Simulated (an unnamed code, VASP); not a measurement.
**Sn: VASP beside the unnamed code**

INCAR

```
  ALGO = Normal
  DIPOL = 0.5 0.5 0.500
  EDIFF = 1E-7
  ENCUT = 520
  GGA = PS
  IDIPOL = 3
  ISIF = 2
  ISMEAR = 0
  LASPH = T
  LCHARG = F
  LDIPOL = T
  LREAL = F
  LWAVE = F
  NBANDS = 81
  NELM = 60
  PREC = Accurate
  SIGMA = 0.1
```

Contents of KPOINTS:

```
k-points
0
Gamma
  1 6 1
```

Contents of POSCAR:

```
Sn
1.0
    4.6255804191      0.0000000000      0.0000000000
    0.0000000000      6.5415585626      0.0000000000
    0.0000000000      0.0000000000     24.2511608383
Sn
10
Direct
    0.5000000000      0.0000000000      0.3092635462
    0.0000000000      0.2500000000      0.3092635462
    0.0000000000      0.5000000000      0.4046317731
    0.5000000000      0.7500000000      0.4046317731
    0.5000000000      0.0000000000      0.5000000000
    0.0000000000      0.2500000000      0.5000000000
    0.0000000000      0.5000000000      0.5953682269
    0.5000000000      0.7500000000      0.5953682269
    0.5000000000      0.0000000000      0.6907364538
    0.0000000000      0.2500000000      0.6907364538
```

Input for the unnamed code:

```yaml
crystal:
  lattice:
    - [4.6255804191, 0.0, 0.0]
    - [0.0, 6.5415585626, 0.0]
    - [0.0, 0.0, 24.2511608383]
  atoms:
    - { symbol: Sn, position: [0.5, 0.0, 0.3092635462] }
    - { symbol: Sn, position: [0.0, 0.25, 0.3092635462] }
    - { symbol: Sn, position: [0.0, 0.5, 0.4046317731] }
    - { symbol: Sn, position: [0.5, 0.75, 0.4046317731] }
    - { symbol: Sn, position: [0.5, 0.0, 0.5] }
    - { symbol: Sn, position: [0.0, 0.25, 0.5] }
    - { symbol: Sn, position: [0.0, 0.5, 0.5953682269] }
    - { symbol: Sn, position: [0.5, 0.75, 0.5953682269] }
    - { symbol: Sn, position: [0.5, 0.0, 0.6907364538] }
    - { symbol: Sn, position: [0.0, 0.25, 0.6907364538] }
basis:
  ecutwfc: 420
kpoints:
  mp_grid: { grid: [1, 6, 1] }
hamiltonian:
  xc: pbesol
scf:
  occupations: { method: gaussian, width: 0.1 }
output:
  forces: true
  stress: true
  eigenvalues: true
efield:
  axis: 3
  dipole_correction: true
  ramp_width: 0.04
```

Alike in both runs: task single point; functional PBEsol; k mesh 1 × 6 × 1; occupations gaussian, width 0.1 eV; no spin polarisation.

```csv
,VASP,unnamed code
version,VASP 6.6.1,unnamed code
potentials or method,"VASP PAW PBE potentials, release 64 (Sn_d)","scalar-relativistic, plane waves, PAW"
plane-wave cutoff (eV),520,420
valence electrons in the cell,140,140
```

```tsv
	VASP	unnamed code	unnamed code less VASP
gap on the k mesh at the Fermi level (eV)	none	none	-
rms of the force components (eV/Å)	0.144	0.144	+0.0002
```

VASP's potentials were made for PBE, not for PBEsol. Atom by atom the forces differ by 0.001 eV/Å (rms over components). A gap of «none» marks a metal or a gap that the smearing closes.

Cost of the runs:

- unnamed code: 19 s of wall time on 1 thread of an Arm Neoverse V2, started by `dft run input.yaml --threads 1 --pin off --max-ram 2560MiB --backend cpu --events-out ev --progress --plain --runs-dir out`.

Each time is that of a single run on a shared host, so it is rough. A run may also have computed things that aren't shown. The unnamed code was a development build. These times show the scale of the cost.
